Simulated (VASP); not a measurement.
Input of a VASP 6.6.1 run:

Contents of POSCAR:

```
ZnO
1.0
    3.2796038170     -0.0000002924      0.0000000000
   -1.6398016552      2.8402203661      0.0000000000
    0.0000000000      0.0000000000      5.2887535928
Zn O
2 2
Direct
    0.6666666667      0.3333333333      0.5003055084
    0.3333333333      0.6666666667      0.0003055084
    0.6666666667      0.3333333333      0.8800044916
    0.3333333333      0.6666666667      0.3800044916
```

Contents of INCAR.step1:

```
SYSTEM = ZnO
  PREC = Accurate
  ENCUT = 660
  ISMEAR = 0
  SIGMA = 0.02
  LREAL = .False.
  LASPH = .True.
  NELM = 120
  GGA = PE
  ALGO = Normal
  EDIFF = 1E-5
  LWAVE = .True.
  LCHARG = .False.
  GGA_COMPAT = .False.
  IBRION = 2
  ISIF = 3
  EDIFFG = -0.005
  NELMIN = 4
  NSW = 100
```

Contents of INCAR.step2:

```
SYSTEM = ZnO
  PREC = Accurate
  ENCUT = 660
  EDIFF = 1E-7
  ISMEAR = 0
  SIGMA = 0.02
  LREAL = .False.
  LASPH = .True.
  NELM = 120
  ALGO = Normal
  ISIF = 3
  LWAVE = .False.
  LCHARG = .False.
  METAGGA = R2SCAN
  LMIXTAU = .True.
  IBRION = 2
  NSW = 70
  EDIFFG = -0.02
  ISTART = 1
  GGA_COMPAT = .False.
  NELMIN = 4
```

Contents of KPOINTS:

```
regular mesh
0
Gamma
  9 9 6
  0 0 0
```

Potentials or basis: VASP PAW PBE potentials, release 64 (Zn, O).

Command:

```bash
$ cat potpaw_PBE.64/Zn/POTCAR potpaw_PBE.64/O/POTCAR > POTCAR
$ cp INCAR.step1 INCAR
$ mpirun -np 1 vasp_std > vasp.out
$ cp INCAR.step2 INCAR
$ mpirun -np 1 vasp_std > vasp.out
```

Q: Predict the band gap on the k mesh.

A: 1.23 eV.

Q: Estimate the space group after relaxing (to 0.1 Å).

A: P6_3mc (No. 186).

Forces in eV/Å, atoms in the order of the input:
```
Zn   0.000  0.000  0.002
Zn   0.000  0.000  0.002
O    0.000  0.000 -0.002
O    0.000  0.000 -0.002
```

Caveat: the PAW data sets were made with another functional, which shifts forces and pressure a little.

Timing: the r2SCAN cell relaxation behind this (4 atoms in its input) took 29 min on one MPI rank of virtual AMD Turin. The host was shared, so the time is rough.
